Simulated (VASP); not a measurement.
# TiS2 (P-3m1) in VASP: a series of runs

TiS2 is run at these levels: PBE+D3(BJ), LDA, r2SCAN; tasks: relaxation of cell and atoms, single point.

All numbers are computed with VASP 6.6.1; they aren't measurements. Logs are shortened: lines on timing, memory, paths and dates and some standing lists are left out, and cuts for length are marked.

**1. The cell of the first run**

It takes space group P-3m1 (No. 164, trigonal). Conventional cell: a = 3.359 Å, b = 3.359 Å, c = 5.524 Å, α = 90.00°, β = 90.00°, γ = 120.00°. Within 3.2 Å of Ti (site symmetry -3m) lie 6 S at 2.41 Å. Within 3.5 Å of S (site symmetry 3m) lie 3 Ti at 2.41 Å and 12 S at 3.30 to 3.45 Å.

**2. Relaxation of cell and atoms, PBE+D3(BJ)**

The input, INCAR:

```
SYSTEM = TiS2
ALGO = Normal
EDIFF = 1E-7
EDIFFG = -0.015
ENCUT = 500
GGA = PE
GGA_COMPAT = .False.
IBRION = 2
ISIF = 3
ISMEAR = 0
IVDW = 12
LASPH = .True.
LCHARG = .False.
LREAL = .False.
LWAVE = .False.
NELM = 120
NELMIN = 4
NSW = 80
PREC = Accurate
SIGMA = 0.1
```

The input, KPOINTS:

```
k-points
0
Gamma
  10 6 6
  0 0 0
```

The input, POSCAR:

```
TiS2
1.0
   -3.3588565975      0.0000000000      0.0000000000
    0.0000000000      0.0000000000      5.5242797355
    0.0000000000      5.8177102822      0.0000000000
Ti S
2 4
Direct
    0.5000000000      0.0000000000      0.5000000000
    0.0000000000      0.0000000000      0.0000000000
    0.0000000000      0.2586983813      0.3333333333
    0.5000000000      0.2586983813      0.8333333333
    0.5000000000      0.7413016187      0.1666666667
    0.0000000000      0.7413016187      0.6666666667
```

Potentials or basis: VASP PAW PBE potentials, release 64 (Ti_sv, S).

On the command line:

```bash
$ cat potpaw_PBE.64/Ti_sv/POTCAR potpaw_PBE.64/S/POTCAR > POTCAR
$ mpirun -np 1 vasp_std > vasp.out
```

OUTCAR:

```text
SYSTEM = TiS2
   EDIFF = 1E-7
   EDIFFG = -0.015
   ENCUT = 500
   GGA = PE
   IBRION = 2
   ISIF = 3
   ISMEAR = 0
   IVDW = 12
   LASPH = .True.
   LREAL = .False.
   NELM = 120
   NELMIN = 4
   NSW = 80
   PREC = Accurate
 IVDW          = 12

 ion  position               nearest neighbor table
   1  0.500  0.000  0.500-   4 2.41   5 2.41   3 2.41   6 2.41   3 2.41   6 2.41
   2  0.000  0.000  0.000-   3 2.41   6 2.41   5 2.41   4 2.41   4 2.41   5 2.41
   3  0.000  0.259  0.333-   2 2.41   1 2.41   1 2.41
   4  0.500  0.259  0.833-   1 2.41   2 2.41   2 2.41
   5  0.500  0.741  0.167-   1 2.41   2 2.41   2 2.41
   6  0.000  0.741  0.667-   2 2.41   1 2.41   1 2.41

  LATTYP: Found a simple orthorhombic cell.
 ALAT       =     3.3588565975
 B/A-ratio  =     1.6446905592
 C/A-ratio  =     1.7320508076

  Lattice vectors:

 A1 = (  -3.3588565975,   0.0000000000,   0.0000000000)
 A2 = (   0.0000000000,   0.0000000000,   5.5242797355)
 A3 = (   0.0000000000,   5.8177102822,   0.0000000000)

Analysis of symmetry for initial positions (statically):
=====================================================================
 Subroutine PRICEL returns following result:

  LATTYP: Found a hexagonal cell.
 ALAT       =     3.3588565975
 C/A-ratio  =     1.6446905592

  Lattice vectors:

 A1 = (  -1.6794282988,   2.9088551411,   0.0000000000)
 A2 = (  -1.6794282987,  -2.9088551411,   0.0000000000)
 A3 = (   0.0000000000,   0.0000000000,   5.5242797355)

   2 primitive cells build up your supercell.

 Routine SETGRP: Setting up the symmetry group for a
 simple orthorhombic supercell.

 Subroutine GETGRP returns: Found  4 space group operations
 (whereof  4 operations were pure point group operations)
 out of a pool of  8 trial point group operations.

The static configuration has the point symmetry C_2h.

Analysis of symmetry for dynamics (positions and initial velocities):
=====================================================================
 Subroutine PRICEL returns following result:

  LATTYP: Found a hexagonal cell.
 ALAT       =     3.3588565975
 C/A-ratio  =     1.6446905592

  Lattice vectors:

 A1 = (  -1.6794282988,   2.9088551411,   0.0000000000)
 A2 = (  -1.6794282987,  -2.9088551411,   0.0000000000)
 A3 = (   0.0000000000,   0.0000000000,   5.5242797355)

   2 primitive cells build up your supercell.

 Routine SETGRP: Setting up the symmetry group for a
 simple orthorhombic supercell.

 Subroutine GETGRP returns: Found  4 space group operations
 (whereof  4 operations were pure point group operations)
 out of a pool of  8 trial point group operations.

The dynamic configuration has the point symmetry C_2h.

 Subroutine INISYM returns: Found  4 space group operations
 (whereof  4 operations are pure point group operations),
 and found     2 'primitive' translations

----------------------------------------------------------------------------------------

                                     Primitive cell

  volume of cell :      53.9746

  direct lattice vectors                    reciprocal lattice vectors
    -1.679428299  2.908855141  0.000000000    -0.297720361  0.171888931  0.000000000
    -1.679428299 -2.908855141  0.000000000    -0.297720361 -0.171888931  0.000000000
     0.000000000  0.000000000  5.524279736     0.000000000  0.000000000  0.181019074

  length of vectors
     3.358856597  3.358856597  5.524279736     0.343777862  0.343777862  0.181019074

  position of ions in fractional coordinates (direct lattice)
     1.000000000  1.000000000  0.000000000
     0.333333333  0.666666667  0.258698381
     0.666666667  0.333333333  0.741301619

  ion indices of the primitive-cell ions
   primitive index   ion index
                 1           1
                 2           4
                 3           5

----------------------------------------------------------------------------------------

 KPOINTS: k-points

Automatic generation of k-mesh.
 Grid dimensions read from file:
 generate k-points for:   10    6    6

 Generating k-lattice:

  Cartesian coordinates                     Fractional coordinates (reciprocal lattice)
    -0.029772036  0.000000000  0.000000000     0.100000000  0.000000000  0.000000000
     0.000000000  0.000000000  0.030169846     0.000000000  0.166666667  0.000000000
     0.000000000  0.028648155  0.000000000     0.000000000  0.000000000  0.166666667

  Length of vectors
     0.029772036  0.030169846  0.028648155

  Shift w.r.t. Gamma in fractional coordinates (k-lattice)
     0.000000000  0.000000000  0.000000000

 Subroutine IBZKPT returns following result:
 ===========================================

 Found    120 irreducible k-points:

 Following reciprocal coordinates:
            Coordinates               Weight
  0.000000  0.000000  0.000000      1.000000
  0.100000  0.000000  0.000000      2.000000
  0.200000  0.000000  0.000000      2.000000
  0.300000  0.000000  0.000000      2.000000
[... 78 lines left out ...]
 Fermi energy:         6.1666465249

 k-point     1 :       0.0000    0.0000    0.0000
  band No.  band energies     occupation
      1     -51.3919      2.00000
      2     -51.3771      2.00000
      3     -27.7288      2.00000
      4     -27.6259      2.00000
      5     -27.6098      2.00000
      6     -27.5949      2.00000
[... 20 lines left out ...]
     27       6.6985      0.00000
     28       7.0284      0.00000

 k-point     2 :       0.1000    0.0000    0.0000
  band No.  band energies     occupation
      1     -51.3909      2.00000
      2     -51.3768      2.00000
      3     -27.7240      2.00000
      4     -27.6237      2.00000
      5     -27.6191      2.00000
      6     -27.5943      2.00000
[... 20 lines left out ...]
     27       7.0693      0.00000
     28       7.2524      0.00000

 k-point     3 :       0.2000    0.0000    0.0000
  band No.  band energies     occupation
      1     -51.3880      2.00000
      2     -51.3760      2.00000
      3     -27.7102      2.00000
      4     -27.6430      2.00000
      5     -27.6177      2.00000
      6     -27.6153      2.00000
[... 20 lines left out ...]
     27       7.4403      0.00000
     28       7.6148      0.00000

 k-point     4 :       0.3000    0.0000    0.0000
  band No.  band energies     occupation
      1     -51.3840      2.00000
      2     -51.3754      2.00000
      3     -27.6898      2.00000
      4     -27.6717      2.00000
      5     -27.6518      2.00000
      6     -27.6101      2.00000
[... 20 lines left out ...]
     27       7.7127      0.00000
     28       7.9197      0.00000

 k-point     5 :       0.4000    0.0000    0.0000
  band No.  band energies     occupation
      1     -51.3801      2.00000
      2     -51.3756      2.00000
      3     -27.6932      2.00000
      4     -27.6828      2.00000
      5     -27.6657      2.00000
      6     -27.6192      2.00000
[... 20 lines left out ...]
     27       7.9106      0.00000
     28       8.0229      0.00000

 k-point     6 :       0.5000    0.0000    0.0000
  band No.  band energies     occupation
      1     -51.3771      2.00000
      2     -51.3771      2.00000
      3     -27.6980      2.00000
      4     -27.6980      2.00000
      5     -27.6412      2.00000
      6     -27.6412      2.00000
[... 463 lines left out ...]
      5     -27.6180      2.00000
      6     -27.6153      2.00000
[... 20 lines left out ...]
     27       7.3709      0.00000
     28       7.8267      0.00000

 k-point    22 :       0.3000    0.5000    0.0000
  band No.  band energies     occupation
      1     -51.3840      2.00000
      2     -51.3753      2.00000
      3     -27.6897      2.00000
      4     -27.6717      2.00000
      5     -27.6517      2.00000
      6     -27.6103      2.00000
[... 20 lines left out ...]
     27       7.4389      0.00000
     28       7.6882      0.00000

 k-point    23 :       0.4000    0.5000    0.0000
  band No.  band energies     occupation
      1     -51.3801      2.00000
      2     -51.3756      2.00000
      3     -27.6932      2.00000
      4     -27.6827      2.00000
      5     -27.6656      2.00000
      6     -27.6191      2.00000
[... 20 lines left out ...]
     27       7.3982      0.00000
     28       7.5571      0.00000

 k-point    24 :       0.5000    0.5000    0.0000
  band No.  band energies     occupation
      1     -51.3771      2.00000
      2     -51.3771      2.00000
      3     -27.6979      2.00000
      4     -27.6979      2.00000
      5     -27.6411      2.00000
      6     -27.6411      2.00000
[... 20 lines left out ...]
     27       7.4482      0.00000
     28       7.4482      0.00000

 [... further k-points ...]

------------------------ aborting loop because EDIFF is reached ----------------------------------------

 Edisp (eV)   -2.45952

 E8    (eV) :    -0.9971

  FORCE on cell =-STRESS in cart. coord.  units (eV):
  Direction    XX          YY          ZZ          XY          YZ          ZX
  --------------------------------------------------------------------------------------
  -------------------------------------------------------------------------------------
  Total      -0.05482    -0.08528    -0.03405     0.00000    -0.01874     0.00000
  in kB      -0.81359    -1.26570    -0.50538     0.00000    -0.27819     0.00000
  external pressure =       -0.86 kB  Pullay stress =        0.00 kB

 VOLUME and BASIS-vectors are now :
 -----------------------------------------------------------------------------
  energy-cutoff  :      500.00
  volume of cell :      107.95
      direct lattice vectors                 reciprocal lattice vectors
    -3.358856597  0.000000000  0.000000000    -0.297720361  0.000000000  0.000000000
     0.000000000  0.000000000  5.524279736     0.000000000  0.000000000  0.181019074
     0.000000000  5.817710282  0.000000000     0.000000000  0.171888931  0.000000000

 POSITION                                       TOTAL-FORCE (eV/Angst)
 -----------------------------------------------------------------------------------
     -1.67943      2.90886      0.00000         0.000000     -0.000000      0.000000
      0.00000      0.00000      0.00000        -0.000000     -0.000000      0.000000
      0.00000      1.93924      1.42912        -0.000000     -0.002308      0.007001
     -1.67943      4.84809      1.42912         0.000000     -0.002308      0.007001
     -1.67943      0.96962      4.09516        -0.000000      0.002308     -0.007001
      0.00000      3.87847      4.09516        -0.000000      0.002308     -0.007001
 -----------------------------------------------------------------------------------
    total drift:                               -0.000000     -0.000000      0.000000

  FREE ENERGIE OF THE ION-ELECTRON SYSTEM (eV)
  ---------------------------------------------------
  free  energy   TOTEN  =       -42.2147331210 eV

  energy  without entropy=      -42.2089561754  energy(sigma->0) =      -42.21184465

 reached required accuracy - stopping structural energy minimisation
```

Wall time 8.4 min (1 thread of Intel Xeon 8259CL, shared host); peak memory 0.4 GiB.

What came out:

- Free energy: -42.2147 eV
- Pressure after relaxing: -0.1 GPa
- Largest force after relaxing: 0.007 eV/Å
- Band gap on the k mesh: zero (bands 24 and 25 overlap by 0.30 eV)
- Dispersion energy per atom: -0.410 eV

Forces on the atoms (eV/Å):
```
Ti   0.000  0.000  0.000
Ti   0.000  0.000  0.000
S    0.000 -0.002  0.007
S    0.000 -0.002  0.007
S    0.000  0.002 -0.007
S    0.000  0.002 -0.007
```

Final structure:
```
Ti S
1.0
    -3.35886    0.00000    0.00000
     0.00000    0.00000    5.52428
     0.00000    5.81771    0.00000
Ti S
2 4
Direct
  0.50000 0.00000 0.50000
  0.00000 0.00000 0.00000
  0.00000 0.25870 0.33333
  0.50000 0.25870 0.83333
  0.50000 0.74130 0.16667
  0.00000 0.74130 0.66667
```

Caveat: the relaxation stopped at its first step, so nothing moved.

**3. Single point, LDA**

The input, INCAR:

```
SYSTEM = TiS2
PREC = Accurate
ENCUT = 500
EDIFF = 1E-6
ISMEAR = 0
SIGMA = 0.1
LREAL = .False.
LASPH = .True.
NELM = 120
ALGO = Normal
ISIF = 2
LWAVE = .False.
LCHARG = .False.
NBANDS = 19
GGA_COMPAT = .False.
```

The input, KPOINTS:

```
Automatic mesh
0
Gamma
  12 12 8
  0 0 0
```

The input, POSCAR:

```
TiS2
1.0
    3.3588566010      0.0000000000      0.0000000000
   -1.6794283005      2.9088551441      0.0000000000
    0.0000000000      0.0000000000      5.5242797378
Ti S
1 2
Direct
    0.0000000000      0.0000000000      0.0000000000
    0.3333333333      0.6666666667      0.2586983809
    0.6666666667      0.3333333333      0.7413016191
```

Potentials or basis: VASP PAW LDA potentials, release 64 (Ti_sv, S).

On the command line:

```bash
$ cat potpaw_LDA.64/Ti_sv/POTCAR potpaw_LDA.64/S/POTCAR > POTCAR
$ mpirun -np 1 vasp_std > vasp.out
```

It took 96 s on 1 thread of Intel Xeon 8259CL, shared host; peak memory 0.23 GiB.

Results (log left out):

```yaml
Free_energy: -22.0115 eV
Pressure: -3.5 GPa
Largest_force: 0.279 eV/Å
Band_gap_on_the_k_mesh: zero (bands 12 and 13 overlap by 0.41 eV)
```

Forces on the atoms (eV/Å):
```
Ti   0.000  0.000  0.000
S    0.000  0.000 -0.279
S    0.000  0.000  0.279
```

Stress tensor (GPa, compression positive):
```
-3.69  0.00  0.00
 0.00 -3.69  0.00
 0.00  0.00 -3.12
```

Levels at points of the mesh, in eV from the Fermi level:
| k point | band 10 | band 11 | band 12 | band 13 | band 14 | band 15 |
| --- | --- | --- | --- | --- | --- | --- |
| (0.00, 0.00, 0.00) | 0.23 | 0.24 | 0.24 | 0.53 | 0.53 | 0.84 |
| (0.50, 0.00, 0.00) | -2.86 | -2.58 | -1.58 | 0.18 | 1.65 | 2.10 |
| (0.00, 0.00, 0.50) | -2.66 | -0.02 | -0.02 | 0.50 | 0.50 | 1.59 |
| (0.50, 0.00, 0.50) | -2.85 | -1.09 | -1.09 | -0.17 | 1.65 | 2.06 |

Caveat: the cell stands under tension.

**4. Single point, r2SCAN, collinear spin**

POSCAR is that of step 3.

The input, INCAR.step1:

```
ALGO = Normal ; EDIFF = 1E-5
ENCUT = 550 ; GGA = PE
GGA_COMPAT = False ; ISMEAR = 0
ISPIN = 2 ; LASPH = True
LCHARG = False ; LMAXMIX = 4
LREAL = False ; LWAVE = True
MAGMOM = 1 0 0 ; NBANDS = 23
NELM = 200 ; PREC = Accurate
SIGMA = 0.1
```

The input, INCAR.step2:

```
ALGO = Normal ; EDIFF = 1E-6
ENCUT = 550 ; GGA_COMPAT = False
ISIF = 2 ; ISMEAR = 0
ISPIN = 2 ; ISTART = 1
LASPH = True ; LCHARG = False
LMAXMIX = 4 ; LMIXTAU = True
LORBIT = 11 ; LREAL = False
LWAVE = False ; MAGMOM = 1 0 0
METAGGA = R2SCAN ; NBANDS = 23
NELM = 200 ; PREC = Accurate
SIGMA = 0.1
```

The input, KPOINTS:

```
k-points
0
Gamma
  12 12 8
```

Potentials or basis: VASP PAW PBE potentials, release 64 (Ti_sv, S).

On the command line:

```bash
$ cat potpaw_PBE.64/Ti_sv/POTCAR potpaw_PBE.64/S/POTCAR > POTCAR
$ cp INCAR.step1 INCAR
$ mpirun -np 1 vasp_std > vasp.out
$ cp INCAR.step2 INCAR
$ mpirun -np 1 vasp_std > vasp.out
```

Run time: 33 min. Hardware: 1 thread of Intel Xeon 8259CL, shared host; peak memory 0.4 GiB.

The run converged. Its results:

```
Free energy                                           : -33.4101 eV
Pressure                                              : 3.6 GPa
Largest force                                         : 0.219 eV/Å
Band gap on the k mesh                                : zero (filled and empty bands overlap)
Net moment                                            : 0.00 μB per cell
Valence electrons inside the program's atomic spheres : Ti 10.17; S 3.76
```

Forces on the atoms (eV/Å):
```
Ti   0.000  0.000  0.000
S    0.000  0.000 -0.219
S    0.000  0.000  0.219
```

Stress tensor (GPa, compression positive):
```
4.17 0.00 0.00
0.00 4.17 0.00
0.00 0.00 2.55
```

Levels at points of the mesh, in eV from the Fermi level:
Spin up:
| k point | band 9 | band 10 | band 11 | band 12 | band 13 | band 14 | band 15 | band 16 |
| --- | --- | --- | --- | --- | --- | --- | --- | --- |
| (0.00, 0.00, 0.00) | -3.06 | 0.03 | 0.03 | 0.04 | 0.62 | 0.62 | 1.01 | 3.55 |
| (0.50, 0.00, 0.00) | -3.24 | -3.13 | -2.92 | -1.85 | 0.27 | 1.77 | 2.26 | 3.86 |
| (0.00, 0.00, 0.50) | -2.99 | -2.92 | -0.23 | -0.23 | 0.60 | 0.60 | 1.75 | 3.98 |
| (0.50, 0.00, 0.50) | -3.18 | -3.17 | -1.36 | -1.35 | -0.04 | 1.76 | 2.22 | 3.43 |
Spin down:
```
           k point  band 10  band 11  band 12  band 13  band 14  band 15
(0.00, 0.00, 0.00)     0.03     0.03     0.04     0.62     0.62     1.01
(0.50, 0.00, 0.00)    -3.13    -2.92    -1.85     0.27     1.77     2.26
(0.00, 0.00, 0.50)    -2.92    -0.23    -0.23     0.60     0.60     1.75
(0.50, 0.00, 0.50)    -3.17    -1.36    -1.35    -0.04     1.76     2.22
```

Caveat: the cell stands under pressure; the PAW data sets were made with another functional, which shifts forces and pressure a little.

**5. The runs side by side**

| task | level | potentials or basis | spin | cell | k mesh | cutoff (eV) | gap on the mesh (eV) | pressure (GPa) | largest force (eV/Å) |
| --- | --- | --- | --- | --- | --- | --- | --- | --- | --- |
| relaxation of cell and atoms | PBE+D3(BJ) | VASP PAW PBE potentials, release 64 (Ti_sv, S) | off | relaxed from a = 3.359, b = 5.524, c = 5.818 Å, 6 atoms, atomic positions A | 10 × 6 × 6 | 500 | none | -0.1 | 0.01 |
| single point | LDA | VASP PAW LDA potentials, release 64 (Ti_sv, S) | off | a = 3.359, b = 3.359, c = 5.524 Å, angles 90.0, 90.0, 120.0°, 3 atoms, atomic positions B | 12 × 12 × 8 | 500 | none | -3.5 | 0.28 |
| single point | r2SCAN | VASP PAW PBE potentials, release 64 (Ti_sv, S) | collinear | a = 3.359, b = 3.359, c = 5.524 Å, angles 90.0, 90.0, 120.0°, 3 atoms, atomic positions B | 12 × 12 × 8 | 550 | none | 3.6 | 0.22 |

Alike in all rows: smearing gaussian 0.1 eV.

Caveats: the relaxation stopped at its first step, so nothing moved (at least some runs); the cell stands under tension (at least some runs); the cell stands under pressure (at least some runs); the PAW data sets were made with another functional, which shifts forces and pressure a little (at least some runs).

Absolute energies hang on the potentials; compare differences alone.
